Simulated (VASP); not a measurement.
Input of a VASP 6.6.1 run:

Contents of INCAR:

```
PREC = Accurate ; ENCUT = 520
EDIFF = 1E-8 ; ISMEAR = -1
SIGMA = 0.08 ; LREAL = F
LASPH = T ; NELM = 60
ALGO = Normal ; ISIF = 2
LWAVE = F ; LCHARG = F
GGA = PS ; LEFG = T
NBANDS = 12
```

File KPOINTS:

```
regular mesh
0
Gamma
  15 15 8
```

The input POSCAR:

```
As
1.0
    2.9825076193      0.0000000000      0.0000000000
   -1.4912538096      2.5829273653      0.0000000000
    0.0000000000      0.0000000000      5.0051600841
As
2
Direct
    0.3333333333      0.6666666667      0.2500000000
    0.6666666667      0.3333333333      0.7500000000
```

Potentials or basis: VASP PAW PBE potentials, release 64 (As).

Command:

```bash
$ cat potpaw_PBE.64/As/POTCAR > POTCAR
$ mpirun -np 1 vasp_std > vasp.out
```

Question: Predict the pressure.

Answer: -3.8 GPa.

Question: Predict the band gap on the k mesh.

Answer: Zero (bands 5 and 6 overlap by 8.74 eV).

Electric field gradients, principal values (V/Å²):
```csv
atom,least,middle,greatest (by size)
1 As,-0.183,-0.183,0.367
2 As,-0.183,-0.183,0.367
```

Caveat: the cell stands under tension; without QUAD_EFG the Cq values of the log hold for a quadrupole moment of 1 mb, not for the nuclei; the PAW data sets were made with another functional, which shifts forces and pressure a little.

Timing: the VASP run behind this (2 atoms in its input) took 28 s of wall time on one MPI rank of Intel Xeon Platinum 8488C (Sapphire Rapids). The host was shared, so the time is rough.
